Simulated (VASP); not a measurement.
# MoS2: single point with PBEsol

Crystal: MoS2.

```
Mo S
1.0
     3.18384    0.00000    0.00000
    -1.59192    2.75729    0.00000
     0.00000    0.00000    6.22716
Mo S
1 2
Cartesian
  0.0000 0.0000 3.1136
  0.0000 1.8382 1.5899
  1.5919 0.9191 4.6372
```

```json
{"Program": "VASP 6.6.1", "Task": "single point", "Functional": "PBEsol", "Potentials or basis": "VASP PAW PBE potentials, release 64 (Mo_sv, S)", "Cutoff": "500 eV", "k mesh": "10 × 10 × 5", "Occupations": "fermi-dirac, width 0.1 eV", "Spin": "no spin polarisation"}
```

| Property | Result |
| --- | --- |
| Pressure | 2.4 GPa |
| Largest force | 0.704 eV/Å |
| Band gap on the k mesh | zero (bands 13 and 14 overlap by 0.76 eV) |

Forces on the atoms (eV/Å):
```
Mo   0.000  0.000  0.000
S    0.000  0.000 -0.704
S    0.000  0.000  0.704
```

Stress tensor (GPa, compression positive):
```
0.83 0.00 0.00
0.00 0.83 0.00
0.00 0.00 5.45
```

Levels at points of the mesh, in eV from the Fermi level:
| k point | band 10 | band 11 | band 12 | band 13 | band 14 | band 15 | band 16 | band 17 |
| --- | --- | --- | --- | --- | --- | --- | --- | --- |
| (0.00, 0.00, 0.00) | -1.89 | -1.20 | -1.04 | -1.04 | -0.28 | -0.28 | 3.37 | 3.37 |
| (0.50, 0.00, 0.00) | -4.29 | -3.31 | -1.82 | -1.81 | 1.00 | 1.80 | 3.83 | 3.89 |

Wall time 46 s on 1 thread of Intel Xeon 8481C, on a shared host, peak memory 0.2 GiB.

Caveat: the PAW data sets were made with another functional, which shifts forces and pressure a little; this functional lacks dispersion, which binds layers or chains, so the pressure and a relaxed spacing across them are unreliable.
